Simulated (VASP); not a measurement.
# GaSb3 (R-3m) in VASP: a series of runs

Runs on GaSb3. Level: PBE. Tasks: single point, relaxation of cell and atoms.

All numbers are computed with VASP 6.6.1; they aren't measurements. Logs are shortened: lines on timing, memory, paths and dates and some standing lists are left out, and cuts for length are marked.

### Step 1. The cell of the first run

It takes space group R-3m (No. 166, trigonal). The conventional cell has a = 6.303 Å, b = 6.303 Å, c = 13.286 Å, α = 90.00°, β = 90.00°, γ = 120.00°. Within 3.8 Å of Ga (site symmetry -3m) lie 6 Sb at 2.87 Å. Within 3.8 Å of Sb (site symmetry 2/m) lie 2 Ga at 2.87 Å and 4 Sb at 3.15 Å.

The cell was generated, and may not be a known phase.

### Step 2. Single point, PBE

File INCAR:

```
SYSTEM = GaSb3
ALGO     = Normal         ! electronic algorithm
EDIFF    = 1E-6           ! SCF threshold, eV
ENCUT    = 500            ! plane-wave cutoff, eV
GGA      = PE             ! functional
GGA_COMPAT= .False.      
ISIF     = 2              ! what is computed and relaxed
ISMEAR   = 0              ! smearing method
LASPH    = .True.         ! aspherical terms in the spheres
LCHARG   = .False.        ! write CHGCAR
LREAL    = .False.        ! projectors in reciprocal space
LWAVE    = .False.        ! write WAVECAR
NBANDS   = 22             ! bands
NELM     = 120            ! most SCF steps
PREC     = Accurate       ! precision mode
SIGMA    = 0.2            ! smearing width, eV
```

File KPOINTS:

```
k-points
0
Gamma
  4 4 4
  0 0 0
```

File POSCAR:

```
GaSb3
1.0
    3.1514018287      1.8194626941      4.4287602683
   -3.1514018287      1.8194626941      4.4287602683
    0.0000000000     -3.6389253882      4.4287602683
Ga Sb
1 3
Direct
    0.5000000000      0.5000000000      0.5000000000
    0.5000000000      0.5000000000      0.0000000000
    0.0000000000      0.5000000000      0.5000000000
    0.5000000000      0.0000000000      0.5000000000
```

Potentials or basis: VASP PAW PBE potentials, release 64 (Ga_d, Sb).

Command:

```console
> cat potpaw_PBE.64/Ga_d/POTCAR potpaw_PBE.64/Sb/POTCAR > POTCAR
> mpirun -np 1 vasp_std > vasp.out
```

OUTCAR:

```text
SYSTEM = GaSb3
   EDIFF = 1E-6
   ENCUT = 500
   GGA = PE
   ISIF = 2
   ISMEAR = 0
   LASPH = .True.
   LREAL = .False.
   NELM = 120
   PREC = Accurate

 ion  position               nearest neighbor table
   1  0.500  0.500  0.500-   2 2.87   2 2.87   4 2.87   3 2.87   4 2.87   3 2.87
   2  0.500  0.500  0.000-   1 2.87   1 2.87   3 3.15   4 3.15   4 3.15   3 3.15
   3  0.000  0.500  0.500-   1 2.87   1 2.87   2 3.15   2 3.15   4 3.15   4 3.15
   4  0.500  0.000  0.500-   1 2.87   1 2.87   2 3.15   2 3.15   3 3.15   3 3.15

  LATTYP: Found a trigonal (rhomboedric) cell.
 ALAT       =     5.7319887906
 COS(alpha) =     0.3954574185

  Lattice vectors:

 A1 = (   3.1514018287,   1.8194626941,   4.4287602683)
 A2 = (  -3.1514018287,   1.8194626941,   4.4287602683)
 A3 = (   0.0000000000,  -3.6389253882,   4.4287602683)

Analysis of symmetry for initial positions (statically):
=====================================================================
 Subroutine PRICEL returns:
 Original cell was already a primitive cell.

 Routine SETGRP: Setting up the symmetry group for a
 trigonal (rhombohedral) supercell.

 Subroutine GETGRP returns: Found 12 space group operations
 (whereof 12 operations were pure point group operations)
 out of a pool of 12 trial point group operations.

The static configuration has the point symmetry D_3d.

Analysis of symmetry for dynamics (positions and initial velocities):
=====================================================================
 Subroutine PRICEL returns:
 Original cell was already a primitive cell.

 Routine SETGRP: Setting up the symmetry group for a
 trigonal (rhombohedral) supercell.

 Subroutine GETGRP returns: Found 12 space group operations
 (whereof 12 operations were pure point group operations)
 out of a pool of 12 trial point group operations.

The dynamic configuration has the point symmetry D_3d.

 Subroutine INISYM returns: Found 12 space group operations
 (whereof 12 operations are pure point group operations),
 and found     1 'primitive' translations

----------------------------------------------------------------------------------------

                                     Primitive cell

  volume of cell :     152.3633

  direct lattice vectors                    reciprocal lattice vectors
     3.151401829  1.819462694  4.428760268     0.158659551  0.091602135  0.075265608
    -3.151401829  1.819462694  4.428760268    -0.158659551  0.091602135  0.075265608
     0.000000000 -3.638925388  4.428760268     0.000000000 -0.183204269  0.075265608

  length of vectors
     5.731988791  5.731988791  5.731988791     0.198062404  0.198062404  0.198062404

  position of ions in fractional coordinates (direct lattice)
     0.500000000  0.500000000  0.500000000
     0.500000000  0.500000000  0.000000000
     1.000000000  0.500000000  0.500000000
     0.500000000  1.000000000  0.500000000

  ion indices of the primitive-cell ions
   primitive index   ion index
                 1           1
                 2           2
                 3           3
                 4           4

----------------------------------------------------------------------------------------

 KPOINTS: k-points

Automatic generation of k-mesh.
 Grid dimensions read from file:
 generate k-points for:    4    4    4

 Generating k-lattice:

  Cartesian coordinates                     Fractional coordinates (reciprocal lattice)
     0.039664888  0.022900534  0.018816402     0.250000000 -0.000000000  0.000000000
    -0.039664888  0.022900534  0.018816402    -0.000000000  0.250000000  0.000000000
     0.000000000 -0.045801067  0.018816402     0.000000000  0.000000000  0.250000000

  Length of vectors
     0.049515601  0.049515601  0.049515601

  Shift w.r.t. Gamma in fractional coordinates (k-lattice)
     0.000000000  0.000000000  0.000000000

 Subroutine IBZKPT returns following result:
 ===========================================

 Found     13 irreducible k-points:

 Following reciprocal coordinates:
            Coordinates               Weight
  0.000000  0.000000  0.000000      1.000000
  0.250000 -0.000000 -0.000000      6.000000
  0.500000 -0.000000 -0.000000      3.000000
  0.250000  0.250000 -0.000000      6.000000
  0.500000  0.250000 -0.000000     12.000000
 -0.250000  0.250000  0.000000      6.000000
  0.500000  0.500000 -0.000000      3.000000
  0.250000  0.250000  0.250000      2.000000
  0.500000  0.250000  0.250000      6.000000
 -0.250000  0.250000  0.250000      6.000000
  0.500000  0.500000  0.250000      6.000000
 -0.250000  0.500000  0.250000      6.000000
  0.500000  0.500000  0.500000      1.000000
   k-points           NKPTS =     13   k-points in BZ     NKDIM =     13   number of bands    NBANDS=     22
   number of dos      NEDOS =    301   number of ions     NIONS =      4
   total plane-waves  NPLWV =  74088
   dimension x,y,z NGX =    42 NGY =   42 NGZ =   42
   dimension x,y,z NGXF=    84 NGYF=   84 NGZF=   84
   ions per type =               1   3
   NGX,Y,Z   is equivalent  to a cutoff of  12.18, 12.18, 12.18 a.u.
   NGXF,Y,Z  is equivalent  to a cutoff of  24.36, 24.36, 24.36 a.u.
 SYSTEM =  GaSb3
   PREC   = accura    normal or accurate (medium, high low for compatibility)
   ISTART =      0    job   : 0-new  1-cont  2-samecut
   ICHARG =      2    charge: 1-file 2-atom 10-const
   ISPIN  =      1    spin polarized calculation?
   LNONCOLLINEAR =      F non collinear calculations
   LSORBIT =      F    spin-orbit coupling
   LASPH  =      T    aspherical Exc in radial PAW
   ENCUT  =  500.0 eV  36.75 Ry    6.06 a.u.  10.45 10.45 10.45*2*pi/ulx,y,z
   NELM   =    120;   NELMIN=  2; NELMDL= -5     # of ELM steps
   EDIFF  = 0.1E-05   stopping-criterion for ELM
   LREAL  =      F    real-space projection
   EDIFFG = 0.1E-04   stopping-criterion for IOM
   NSW    =      0    number of steps for IOM
   IBRION =     -1    ionic relax: 0-MD 1-quasi-New 2-CG
   NFREE  =      0    steps in history (QN), initial steepest desc. (CG)
   ISIF   =      2    stress and relaxation
   ISYM   =      2    0-nonsym 1-usesym 2-fastsym
   POTIM  = 0.5000    time-step for ionic-motion
   TEBEG  =    0.0;   TEEND  =   0.0 temperature during run
   PSTRESS=    0.0 pullay stress
   NELECT =      28.0000    total number of electrons
   NUPDOWN=      -1.0000    fix difference up-down
   EMIN   =  10.00;   EMAX   =-10.00  energy-range for DOS
   EFERMI =   0.00;   METHOD = LEGACY
   ISMEAR =     0;   SIGMA  =   0.20  broadening in eV -4-tet -1-fermi 0-gaus
   EFERMI_NEDOS =   21; number of points for ismear=-14 and -15
   IALGO  =     38    algorithm
   IMIX   =      4    mixing-type and parameters
     AMIX     =   0.40;   BMIX     =  1.00
     AMIX_MAG =   1.60;   BMIX_MAG =  1.00
  volume/ion in A,a.u.               =      38.09       257.05
  Fermi-wavevector in a.u.,A,eV,Ry     =   0.930752  1.758867 11.786721  0.866300
  Thomas-Fermi vector in A             =   2.057174
   LORBIT       =      0    0 simple, 1 ext, 2 COOP (PROOUT), +10 PAW based schemes
   GGA     = PE    functional components
   LHFCALC =     F    Hartree Fock is set to
   AEXX    =    0.0000 exact exchange contribution
   IVDW    =     0    specifies the selected vdW correction
   LEPSILON=     F    determine dielectric tensor
   LRPA    =     F    only Hartree local field effects (RPA)
 non-spin polarized calculation
 Gauss-broadening in eV      SIGMA  =   0.20
  energy-cutoff  :      500.00
  volume of cell :      152.36
 maximum number of plane-waves:      3895
 NGX is ok and might be reduce to    42

 number of electron      28.0000008 magnetization

 Free energy of the ion-electron system (eV)
  ---------------------------------------------------
  ext. energy  EPLUGINS =         0.00000000
  ---------------------------------------------------
  free energy    TOTEN  =       -13.65741562 eV

  energy without entropy =      -13.53184050  energy(sigma->0) =      -13.59462806

 E-fermi :   3.2829     XC(G=0):  -7.9867

 val. band max:        3.2707772864   @ k =  -0.2500   0.2500   0.2500
 cond. band min:       3.3138048222   @ k =   0.5000  -0.0000  -0.0000
 fundamental gap:      0.0430275358
 Fermi energy:         3.2828914390

 k-point     1 :       0.0000    0.0000    0.0000
  band No.  band energies     occupation
      1     -11.3136      2.00000
      2     -11.3136      2.00000
      3     -11.3069      2.00000
      4     -11.2495      2.00000
      5     -11.2495      2.00000
      6      -8.0461      2.00000
[... 14 lines left out ...]
     21       8.1838      0.00000
     22       8.5076      0.00000

 k-point     2 :       0.2500   -0.0000   -0.0000
  band No.  band energies     occupation
      1     -11.3140      2.00000
      2     -11.3129      2.00000
      3     -11.3044      2.00000
      4     -11.2498      2.00000
      5     -11.2496      2.00000
      6      -7.7846      2.00000
[... 14 lines left out ...]
     21       9.0214      0.00000
     22       9.1155      0.00000

 k-point     3 :       0.5000   -0.0000   -0.0000
  band No.  band energies     occupation
      1     -11.3145      2.00000
      2     -11.3134      2.00000
      3     -11.3007      2.00000
      4     -11.2502      2.00000
      5     -11.2497      2.00000
      6      -7.3233      2.00000
[... 14 lines left out ...]
     21       9.0302      0.00000
     22      10.0084      0.00000

 k-point     4 :       0.2500    0.2500   -0.0000
  band No.  band energies     occupation
      1     -11.3142      2.00000
      2     -11.3102      2.00000
      3     -11.3035      2.00000
      4     -11.2502      2.00000
      5     -11.2498      2.00000
      6      -7.7002      2.00000
[... 14 lines left out ...]
     21       8.6985      0.00000
     22       8.9534      0.00000

 k-point     5 :       0.5000    0.2500   -0.0000
  band No.  band energies     occupation
      1     -11.3148      2.00000
      2     -11.3098      2.00000
      3     -11.3006      2.00000
      4     -11.2505      2.00000
      5     -11.2499      2.00000
      6      -7.1745      2.00000
[... 14 lines left out ...]
     21       9.0113      0.00000
     22       9.0540      0.00000

 k-point     6 :      -0.2500    0.2500    0.0000
  band No.  band energies     occupation
      1     -11.3141      2.00000
      2     -11.3112      2.00000
      3     -11.3032      2.00000
      4     -11.2500      2.00000
      5     -11.2498      2.00000
      6      -7.3663      2.00000
[... 14 lines left out ...]
     21       9.1380      0.00000
     22       9.1650      0.00000

 k-point     7 :       0.5000    0.5000   -0.0000
  band No.  band energies     occupation
      1     -11.3155      2.00000
      2     -11.3067      2.00000
      3     -11.2997      2.00000
      4     -11.2508      2.00000
      5     -11.2500      2.00000
      6      -6.9044      2.00000
[... 14 lines left out ...]
     21       9.5496      0.00000
     22       9.5845      0.00000

 k-point     8 :       0.2500    0.2500    0.2500
  band No.  band energies     occupation
      1     -11.3104      2.00000
      2     -11.3104      2.00000
      3     -11.3032      2.00000
      4     -11.2503      2.00000
      5     -11.2503      2.00000
      6      -7.8306      2.00000
[... 14 lines left out ...]
     21       8.5696      0.00000
     22       8.5696      0.00000

 k-point     9 :       0.5000    0.2500    0.2500
  band No.  band energies     occupation
      1     -11.3109      2.00000
      2     -11.3097      2.00000
      3     -11.3008      2.00000
      4     -11.2506      2.00000
      5     -11.2504      2.00000
      6      -7.4727      2.00000
[... 14 lines left out ...]
     21       8.4094      0.00000
     22       8.6172      0.00000

 k-point    10 :      -0.2500    0.2500    0.2500
  band No.  band energies     occupation
      1     -11.3119      2.00000
      2     -11.3106      2.00000
      3     -11.3027      2.00000
      4     -11.2503      2.00000
      5     -11.2501      2.00000
      6      -7.1825      2.00000
[... 14 lines left out ...]
     21       8.9077      0.00000
     22       9.2188      0.00000

 k-point    11 :       0.5000    0.5000    0.2500
  band No.  band energies     occupation
      1     -11.3111      2.00000
      2     -11.3070      2.00000
      3     -11.3000      2.00000
      4     -11.2509      2.00000
      5     -11.2505      2.00000
      6      -7.3477      2.00000
[... 14 lines left out ...]
     21       8.1660      0.00000
     22       8.9770      0.00000

 k-point    12 :      -0.2500    0.5000    0.2500
  band No.  band energies     occupation
      1     -11.3120      2.00000
      2     -11.3093      2.00000
      3     -11.3007      2.00000
      4     -11.2506      2.00000
      5     -11.2502      2.00000
      6      -6.8736      2.00000
[... 14 lines left out ...]
     21       9.0955      0.00000
     22       9.2199      0.00000

 k-point    13 :       0.5000    0.5000    0.5000
  band No.  band energies     occupation
      1     -11.3073      2.00000
      2     -11.3073      2.00000
      3     -11.2997      2.00000
      4     -11.2510      2.00000
      5     -11.2510      2.00000
      6      -7.5535      2.00000
[... 14 lines left out ...]
     21       8.3357      0.00000
     22       8.3357      0.00000

------------------------ aborting loop because EDIFF is reached ----------------------------------------

  FORCE on cell =-STRESS in cart. coord.  units (eV):
  Direction    XX          YY          ZZ          XY          YZ          ZX
  --------------------------------------------------------------------------------------
  -------------------------------------------------------------------------------------
  Total       -0.0132282     -0.0132282      0.0251754      0.0000000      0.0000000      0.0000000
  in kB       -0.1391016     -0.1391016      0.2647325      0.0000000      0.0000000      0.0000000
  external PRESSURE =      -0.0044902 kB  Pullay stress =       0.0000000 kB

 VOLUME and BASIS-vectors are now :
 -----------------------------------------------------------------------------
  energy-cutoff  :      500.00
  volume of cell :      152.36
      direct lattice vectors                 reciprocal lattice vectors
     3.151401829  1.819462694  4.428760268     0.158659551  0.091602135  0.075265608
    -3.151401829  1.819462694  4.428760268    -0.158659551  0.091602135  0.075265608
     0.000000000 -3.638925388  4.428760268     0.000000000 -0.183204269  0.075265608

 POSITION                                       TOTAL-FORCE (eV/Angst)
 -----------------------------------------------------------------------------------
      0.00000      0.00000      6.64314        -0.000000     -0.000000      0.000000
      0.00000      1.81946      4.42876         0.000000      0.000000     -0.000000
     -1.57570     -0.90973      4.42876        -0.000000      0.000000     -0.000000
      1.57570     -0.90973      4.42876        -0.000000      0.000000      0.000000
 -----------------------------------------------------------------------------------
    total drift:                                0.000000      0.000000     -0.000000

  FREE ENERGIE OF THE ION-ELECTRON SYSTEM (eV)
  ---------------------------------------------------
  free  energy   TOTEN  =       -13.6574156238 eV

  energy  without entropy=      -13.5318405038  energy(sigma->0) =      -13.59462806
```

Wall time 45 s (1 thread of Intel Xeon (Emerald Rapids), shared host); peak memory 0.26 GiB.

Results:

- Free energy: -13.6574 eV
- Pressure: 0.0 GPa
- Band gap on the k mesh: zero (bands 14 and 15 overlap by 1.66 eV)

Caveat: spin-orbit coupling is left out, which moves the levels of the heavy elements.

### Step 3. Relaxation of cell and atoms, PBE

This run uses another cell than the first one, of 32.52 Å³/atom.

File INCAR:

```
SYSTEM = GaSb3
PREC = Accurate
ENCUT = 500
EDIFF = 1E-7
ISMEAR = 0
SIGMA = 0.2
LREAL = .FALSE.
LASPH = .TRUE.
NELM = 120
ALGO = Normal
ISIF = 3
LWAVE = .FALSE.
LCHARG = .FALSE.
GGA = PE
IBRION = 2
NSW = 36
EDIFFG = -0.08
GGA_COMPAT = .FALSE.
NELMIN = 4
```

File KPOINTS:

```
regular mesh
0
G
  4 4 4
  0 0 0
```

File POSCAR:

```
GaSb3
1.0
    3.2920033500      1.9006390200      3.4648292300
   -3.2920033500      1.9006390200      3.4648292300
    0.0000000000     -3.8012780400      3.4648292300
Ga Sb
1 3
Direct
    0.5000000000      0.5000000000      0.5000000000
    0.5000000000      0.5000000000      0.0000000000
    0.0000000000      0.5000000000      0.5000000000
    0.5000000000      0.0000000000      0.5000000000
```

Potentials or basis: VASP PAW PBE potentials, release 64 (Ga_d, Sb).

Command:

```console
> cat potpaw_PBE.64/Ga_d/POTCAR potpaw_PBE.64/Sb/POTCAR > POTCAR
> mpirun -np 1 vasp_std > vasp.out
```

Run time: 4 min. Hardware: 1 thread of Intel Xeon (Emerald Rapids), shared host; peak memory 0.26 GiB.

The run converged. Its results:

| Item | Value |
| --- | --- |
| Free energy | -13.6494 eV |
| Relaxed volume | 37.97 Å³/atom |
| Relaxed cell | a = 5.737 Å, b = 5.737 Å, c = 5.737 Å, α = 66.38°, β = 66.38°, γ = 66.38° |
| Space group after relaxing (to 0.1 Å) | R-3m (No. 166) |
| Energy gained by relaxing | 275.5 meV/atom |
| Ionic steps | 8 |
| Pressure after relaxing | 0.1 GPa |
| Band gap on the k mesh | zero (bands 14 and 15 overlap by 1.66 eV) |

Stress tensor (GPa, compression positive):
```
 0.19  0.00  0.00
 0.00  0.19  0.00
 0.00  0.00 -0.03
```

The path:
```csv
step,energy change (eV),largest force (eV/Å),pressure (GPa),volume (Å³)
1,0.0000,0.0000,7.72,130.07
2,-0.6927,0.0000,-1.93,161.51
3,-0.7052,0.0000,-1.14,156.88
4,-0.8992,0.0000,-0.74,154.19
5,-1.0833,0.0000,0.90,147.89
6,-1.0827,0.0000,1.15,147.09
7,-1.0987,0.0000,-0.26,153.89
8,-1.1018,0.0000,0.12,151.87
```

Final structure:
```
Ga Sb
1.0
     3.14035    1.81308    4.44567
    -3.14035    1.81308    4.44567
     0.00000   -3.62616    4.44567
Ga Sb
1 3
Direct
  0.50000 0.50000 0.50000
  0.50000 0.50000 0.00000
  0.00000 0.50000 0.50000
  0.50000 0.00000 0.50000
```

Levels at points of the mesh, in eV from the Fermi level:
```
           k point  band 12  band 13  band 14  band 15  band 16  band 17
(0.00, 0.00, 0.00)    -2.91    -2.20    -0.90    -0.90     2.66     4.02
(0.50, 0.00, 0.00)    -1.86    -0.09    -0.08     0.04     0.19     1.81
(0.50, 0.50, 0.00)    -0.10    -0.08     0.11     0.12     0.85     2.36
(0.50, 0.50, 0.50)    -2.54     0.70     0.70     2.43     2.64     2.64
```

Caveat: the volume moved by over 15 % at a fixed basis, so the end points are rough; spin-orbit coupling is left out, which moves the levels of the heavy elements.

The gap in the log of VASP goes by the Fermi energy; the results here count the filled bands.